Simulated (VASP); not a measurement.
# Al (Fm-3m) in VASP: single point with revPBE+D3(BJ)

Aim: the single point of Al with revPBE+D3(BJ).

All numbers are computed with VASP 6.6.1; they aren't measurements. Logs are shortened: lines on timing, memory, paths and dates and some standing lists are left out, and cuts for length are marked.

## Step 1: The cell of the first run

The structure is cubic, space group Fm-3m (No. 225). Conventional cell: a = 3.949 Å, b = 3.949 Å, c = 3.949 Å, α = 90.00°, β = 90.00°, γ = 90.00°. Al (site symmetry m-3m) has 12 Al at 2.79 Å within 3.7 Å.

## Step 2: Single point, revPBE+D3(BJ)

Input file INCAR:

```
SYSTEM = Al
ALGO     = Normal         ! electronic algorithm
EDIFF    = 1E-6           ! SCF threshold, eV
ENCUT    = 500            ! plane-wave cutoff, eV
GGA      = RE             ! functional
GGA_COMPAT= .False.      
ISIF     = 2              ! what is computed and relaxed
ISMEAR   = 0              ! smearing method
IVDW     = 12             ! dispersion correction
LASPH    = .True.         ! aspherical terms in the spheres
LCHARG   = .True.         ! write CHGCAR
LELF     = .True.         ! ELF
LREAL    = .False.        ! projectors in reciprocal space
LVHAR    = .True.       
LWAVE    = .False.        ! write WAVECAR
NBANDS   = 8              ! bands
NELM     = 120            ! most SCF steps
PREC     = Accurate       ! precision mode
SIGMA    = 0.1            ! smearing width, eV
```

Input file KPOINTS:

```
k-points
0
Gamma
  18 18 18
  0 0 0
```

Input file POSCAR:

```
Al
1.0
    0.0000000000      1.9746246833      1.9746246833
    1.9746246833      0.0000000000      1.9746246833
    1.9746246833      1.9746246833      0.0000000000
Al
1
Direct
    0.0000000000      0.0000000000      0.0000000000
```

Potentials or basis: VASP PAW PBE potentials, release 64 (Al).

Run with:

```sh
cat potpaw_PBE.64/Al/POTCAR > POTCAR
mpirun -np 1 vasp_std > vasp.out
```

OUTCAR:

```text
SYSTEM = Al
   EDIFF = 1E-6
   ENCUT = 500
   GGA = RE
   ISIF = 2
   ISMEAR = 0
   IVDW = 12
   LASPH = .True.
   LREAL = .False.
   NELM = 120
   PREC = Accurate
 IVDW          = 12

 ion  position               nearest neighbor table
   1  0.000  0.000  0.000-

  LATTYP: Found a face centered cubic cell.
 ALAT       =     3.9492493666

  Lattice vectors:

 A1 = (   0.0000000000,   1.9746246833,   1.9746246833)
 A2 = (   1.9746246833,   0.0000000000,   1.9746246833)
 A3 = (   1.9746246833,   1.9746246833,   0.0000000000)

Analysis of symmetry for initial positions (statically):
=====================================================================
 Subroutine PRICEL returns:
 Original cell was already a primitive cell.

 Routine SETGRP: Setting up the symmetry group for a
 face centered cubic supercell.

 Subroutine GETGRP returns: Found 48 space group operations
 (whereof 48 operations were pure point group operations)
 out of a pool of 48 trial point group operations.

The static configuration has the point symmetry O_h .

Analysis of symmetry for dynamics (positions and initial velocities):
=====================================================================
 Subroutine PRICEL returns:
 Original cell was already a primitive cell.

 Routine SETGRP: Setting up the symmetry group for a
 face centered cubic supercell.

 Subroutine GETGRP returns: Found 48 space group operations
 (whereof 48 operations were pure point group operations)
 out of a pool of 48 trial point group operations.

The dynamic configuration has the point symmetry O_h .

 Subroutine INISYM returns: Found 48 space group operations
 (whereof 48 operations are pure point group operations),
 and found     1 'primitive' translations

----------------------------------------------------------------------------------------

                                     Primitive cell

  volume of cell :      15.3987

  direct lattice vectors                    reciprocal lattice vectors
     0.000000000  1.974624683  1.974624683    -0.253212676  0.253212676  0.253212676
     1.974624683  0.000000000  1.974624683     0.253212676 -0.253212676  0.253212676
     1.974624683  1.974624683  0.000000000     0.253212676  0.253212676 -0.253212676

  length of vectors
     2.792541008  2.792541008  2.792541008     0.438577220  0.438577220  0.438577220

  position of ions in fractional coordinates (direct lattice)
     0.000000000  0.000000000  0.000000000

  ion indices of the primitive-cell ions
   primitive index   ion index
                 1           1

----------------------------------------------------------------------------------------

 KPOINTS: k-points

Automatic generation of k-mesh.
 Grid dimensions read from file:
 generate k-points for:   18   18   18

 Generating k-lattice:

  Cartesian coordinates                     Fractional coordinates (reciprocal lattice)
    -0.014067371  0.014067371  0.014067371     0.055555556  0.000000000  0.000000000
     0.014067371 -0.014067371  0.014067371     0.000000000  0.055555556  0.000000000
     0.014067371  0.014067371 -0.014067371     0.000000000  0.000000000  0.055555556

  Length of vectors
     0.024365401  0.024365401  0.024365401

  Shift w.r.t. Gamma in fractional coordinates (k-lattice)
     0.000000000  0.000000000  0.000000000

 Subroutine IBZKPT returns following result:
 ===========================================

 Found    195 irreducible k-points:

 Following reciprocal coordinates:
            Coordinates               Weight
  0.000000  0.000000  0.000000      1.000000
  0.055556  0.000000  0.000000      8.000000
  0.111111  0.000000  0.000000      8.000000
  0.166667  0.000000  0.000000      8.000000
  0.222222  0.000000  0.000000      8.000000
  0.277778  0.000000  0.000000      8.000000
[... 16 lines left out ...]
 -0.277778  0.055556  0.000000     24.000000
 -0.222222  0.055556  0.000000     24.000000
 [... further k-points ...]
   k-points           NKPTS =    195   k-points in BZ     NKDIM =    195   number of bands    NBANDS=      8
   number of dos      NEDOS =    301   number of ions     NIONS =      1
   total plane-waves  NPLWV =   8000
   dimension x,y,z NGX =    20 NGY =   20 NGZ =   20
   dimension x,y,z NGXF=    40 NGYF=   40 NGZF=   40
   ions per type =               1
   NGX,Y,Z   is equivalent  to a cutoff of  11.91, 11.91, 11.91 a.u.
   NGXF,Y,Z  is equivalent  to a cutoff of  23.81, 23.81, 23.81 a.u.
 SYSTEM =  Al
   PREC   = accura    normal or accurate (medium, high low for compatibility)
   ISTART =      0    job   : 0-new  1-cont  2-samecut
   ICHARG =      2    charge: 1-file 2-atom 10-const
   ISPIN  =      1    spin polarized calculation?
   LNONCOLLINEAR =      F non collinear calculations
   LSORBIT =      F    spin-orbit coupling
   LASPH  =      T    aspherical Exc in radial PAW
   ENCUT  =  500.0 eV  36.75 Ry    6.06 a.u.   5.09  5.09  5.09*2*pi/ulx,y,z
   NELM   =    120;   NELMIN=  2; NELMDL= -5     # of ELM steps
   EDIFF  = 0.1E-05   stopping-criterion for ELM
   LREAL  =      F    real-space projection
   EDIFFG = 0.1E-04   stopping-criterion for IOM
   NSW    =      0    number of steps for IOM
   IBRION =     -1    ionic relax: 0-MD 1-quasi-New 2-CG
   NFREE  =      0    steps in history (QN), initial steepest desc. (CG)
   ISIF   =      2    stress and relaxation
   ISYM   =      2    0-nonsym 1-usesym 2-fastsym
   POTIM  = 0.5000    time-step for ionic-motion
   TEBEG  =    0.0;   TEEND  =   0.0 temperature during run
   PSTRESS=    0.0 pullay stress
   NELECT =       3.0000    total number of electrons
   NUPDOWN=      -1.0000    fix difference up-down
   EMIN   =  10.00;   EMAX   =-10.00  energy-range for DOS
   EFERMI =   0.00;   METHOD = LEGACY
   ISMEAR =     0;   SIGMA  =   0.10  broadening in eV -4-tet -1-fermi 0-gaus
   EFERMI_NEDOS =   21; number of points for ismear=-14 and -15
   IALGO  =     38    algorithm
   IMIX   =      4    mixing-type and parameters
     AMIX     =   0.40;   BMIX     =  1.00
     AMIX_MAG =   1.60;   BMIX_MAG =  1.00
  volume/ion in A,a.u.               =      15.40       103.92
  Fermi-wavevector in a.u.,A,eV,Ry     =   0.949046  1.793437 12.254614  0.900689
  Thomas-Fermi vector in A             =   2.077292
   LORBIT       =      0    0 simple, 1 ext, 2 COOP (PROOUT), +10 PAW based schemes
   GGA     = RE    functional components
   LHFCALC =     F    Hartree Fock is set to
   AEXX    =    0.0000 exact exchange contribution
   IVDW    =    12    specifies the selected vdW correction
   LEPSILON=     F    determine dielectric tensor
   LRPA    =     F    only Hartree local field effects (RPA)
 non-spin polarized calculation
 Gauss-broadening in eV      SIGMA  =   0.10
  energy-cutoff  :      500.00
  volume of cell :       15.40
 maximum number of plane-waves:       399
   NGX = 11   NGY = 11   NGZ = 11

 number of electron       3.0000000 magnetization

 Free energy of the ion-electron system (eV)
  ---------------------------------------------------
  ext. energy  EPLUGINS =         0.00000000
  ---------------------------------------------------
  free energy    TOTEN  =        -3.52500180 eV

  energy without entropy =       -3.52227100  energy(sigma->0) =       -3.52363640

 E-fermi :   8.8134     XC(G=0): -10.4066

 val. band max:        8.8073793784   @ k =  -0.2222   0.3889   0.1667
 cond. band min:       8.8172217208   @ k =  -0.3333   0.3889   0.0556
 fundamental gap:      0.0098423424
 Fermi energy:         8.8134115686

 k-point     1 :       0.0000    0.0000    0.0000
  band No.  band energies     occupation
      1      -2.8071      2.00000
      2      21.8053      0.00000
      3      21.8053      0.00000
      4      21.8053      0.00000
      5      23.9423      0.00000
      6      23.9423      0.00000
      7      23.9423      0.00000
      8      25.7319      0.00000

 k-point     2 :       0.0556    0.0000    0.0000
  band No.  band energies     occupation
      1      -2.7193      2.00000
      2      20.3356      0.00000
      3      21.5613      0.00000
      4      21.5613      0.00000
      5      24.3278      0.00000
      6      24.3278      0.00000
      7      24.3686      0.00000
      8      26.7092      0.00000

 k-point     3 :       0.1111    0.0000    0.0000
  band No.  band energies     occupation
      1      -2.4561      2.00000
      2      18.0469      0.00000
      3      21.1034      0.00000
      4      21.1034      0.00000
      5      24.3315      0.00000
      6      25.1904      0.00000
      7      25.1904      0.00000
      8      27.4087      0.00000

 k-point     4 :       0.1667    0.0000    0.0000
  band No.  band energies     occupation
      1      -2.0186      2.00000
      2      15.7257      0.00000
      3      20.6776      0.00000
      4      20.6776      0.00000
      5      24.1172      0.00000
      6      25.7952      0.00000
      7      25.7952      0.00000
      8      26.7283      0.00000

 k-point     5 :       0.2222    0.0000    0.0000
  band No.  band energies     occupation
      1      -1.4085      2.00000
      2      13.4801      0.00000
      3      20.3565      0.00000
      4      20.3565      0.00000
      5      23.9102      0.00000
      6      24.8259      0.00000
      7      24.8259      0.00000
      8      27.8520      0.00000
[... 177 lines left out ...]
 k-point    22 :      -0.3333    0.0556    0.0000
  band No.  band energies     occupation
      1       0.7473      2.00000
      2       8.7648      1.50780
      3      18.3629      0.00000
      4      21.2395      0.00000
      5      21.5571      0.00000
      6      22.9295      0.00000
      7      24.5095      0.00000
      8      27.5187      0.00000

 k-point    23 :      -0.2778    0.0556    0.0000
  band No.  band energies     occupation
      1      -0.2543      2.00000
      2      10.7249      0.00000
      3      18.3841      0.00000
      4      21.3735      0.00000
      5      22.3315      0.00000
      6      23.8118      0.00000
      7      24.4860      0.00000
      8      28.3427      0.00000

 k-point    24 :      -0.2222    0.0556    0.0000
  band No.  band energies     occupation
      1      -1.0901      2.00000
      2      12.8121      0.00000
      3      18.5528      0.00000
      4      21.5099      0.00000
      5      23.3669      0.00000
      6      24.4414      0.00000
      7      24.9551      0.00000
      8      27.2251      0.00000

 [... further k-points ...]

------------------------ aborting loop because EDIFF is reached ----------------------------------------

 Edisp (eV)   -0.68682

 E8    (eV) :    -0.4865

  FORCE on cell =-STRESS in cart. coord.  units (eV):
  Direction    XX          YY          ZZ          XY          YZ          ZX
  --------------------------------------------------------------------------------------
  -------------------------------------------------------------------------------------
  Total      -0.01606    -0.01606    -0.01606    -0.00000    -0.00000     0.00000
  in kB      -1.67074    -1.67074    -1.67074    -0.00000    -0.00000     0.00000
  external pressure =       -1.67 kB  Pullay stress =        0.00 kB

 VOLUME and BASIS-vectors are now :
 -----------------------------------------------------------------------------
  energy-cutoff  :      500.00
  volume of cell :       15.40
      direct lattice vectors                 reciprocal lattice vectors
     0.000000000  1.974624683  1.974624683    -0.253212676  0.253212676  0.253212676
     1.974624683  0.000000000  1.974624683     0.253212676 -0.253212676  0.253212676
     1.974624683  1.974624683  0.000000000     0.253212676  0.253212676 -0.253212676

 POSITION                                       TOTAL-FORCE (eV/Angst)
 -----------------------------------------------------------------------------------
      0.00000      0.00000      0.00000         0.000000      0.000000     -0.000000
 -----------------------------------------------------------------------------------
    total drift:                                0.000000      0.000000     -0.000000

  FREE ENERGIE OF THE ION-ELECTRON SYSTEM (eV)
  ---------------------------------------------------
  free  energy   TOTEN  =        -4.2118254131 eV

  energy  without entropy=       -4.2090946158  energy(sigma->0) =       -4.21046001
```

It took 11 s on 1 thread of Intel Xeon 8481C, shared host; peak memory 0.14 GiB.

Results:

| Item | Value |
| --- | --- |
| Free energy | -4.2118 eV |
| Pressure | -0.2 GPa |
| Band gap on the k mesh | zero (an odd number of electrons rules out a gap without spin polarisation) |
| Dispersion energy per atom | -0.687 eV |

Caveat: the PAW data sets were made with another functional, which shifts forces and pressure a little.
